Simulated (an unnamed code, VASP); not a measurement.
# Two plane-wave programs on TaF3

```
Ta F
1.0
     3.90120    0.00000    0.00000
     0.00000    3.90120    0.00000
     0.00000    0.00000    3.90120
Ta F
1 3
Direct
  0.99862 0.00015 0.00054
  0.50852 0.00081 0.00097
  0.99575 0.49529 0.99385
  0.00890 0.00249 0.50005
```

Alike in both runs: task single point; functional PBE; k mesh 3 × 3 × 3; no spin polarisation.

```csv
,VASP,unnamed code
version,VASP 6.6.1,unnamed code
potentials or method,"VASP PAW PBE potentials, release 64 (Ta_pv, F)","plane waves, PAW"
plane-wave cutoff (eV),600,420
occupations,"fermi-dirac, width 0.1 eV",fermi-dirac
valence electrons in the cell,32,34
```

```tsv
	VASP	unnamed code	unnamed code less VASP
rms of the force components (eV/Å)	0.658	0.630	-0.0285
```

Atom by atom the forces differ by 0.029 eV/Å (rms over components). VASP's potentials hold 32 valence electrons a cell and the unnamed code's 34, so a difference there can come from the potentials and not from the codes.

The k mesh is coarse, so the values compare programs but aren't converged. Neither program's run includes spin-orbit coupling.
